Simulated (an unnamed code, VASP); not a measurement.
# One calculation of TiN, two programs

```xyz
2
Lattice="0.0000 2.0867 2.0867 2.0867 0.0000 2.0867 2.0867 2.0867 0.0000" Properties=species:S:1:pos:R:3 pbc="T T T"
Ti    0.0000    0.0000    0.0000
N     2.0867    2.0867    2.0867
```

Alike in both runs: functional LDA; k mesh 14 × 14 × 14; occupations fermi-dirac, width 0.15 eV; no spin polarisation.

The unnamed code relaxed the structure, and its values are those at the end. VASP's run is a single point on that final structure, the one shown.

```csv
,VASP,unnamed code
version,VASP 6.6.1,unnamed code
potentials or method,"VASP PAW LDA potentials, release 64 (Ti_sv, N), cutoff 520 eV","scalar-relativistic, plane waves, PAW"
valence electrons in the cell,17,17
```

```tsv
	VASP	unnamed code	unnamed code less VASP
gap on the k mesh at the Fermi level (eV)	none	none	-
pressure (GPa)	1.0	0.0	-1.03
```

LDA's correlation is that of Perdew and Zunger in VASP and of Perdew and Wang (1992) in the unnamed code. A gap of «none» marks a metal or a gap that the smearing closes.

How long it took:

|  | unnamed code | VASP |
| --- | --- | --- |
| wall time | 3.1 s | not given |
| run on | 3 threads | 1 core |
| processor | Intel Xeon at 2.3 GHz | Intel Xeon Platinum 8488C (Sapphire Rapids) |
| launch command | `dft run input.yaml --threads 3 --pin off --max-ram 6144MiB --backend cpu --events-out ev --progress --plain --runs-dir out` | `mpirun -np 1 vasp_std > vasp.out` |

Each run was timed once on a host shared with other jobs, which can slow it. The unnamed code's time covers its whole relaxation, of 4 steps. The unnamed code was a development build.
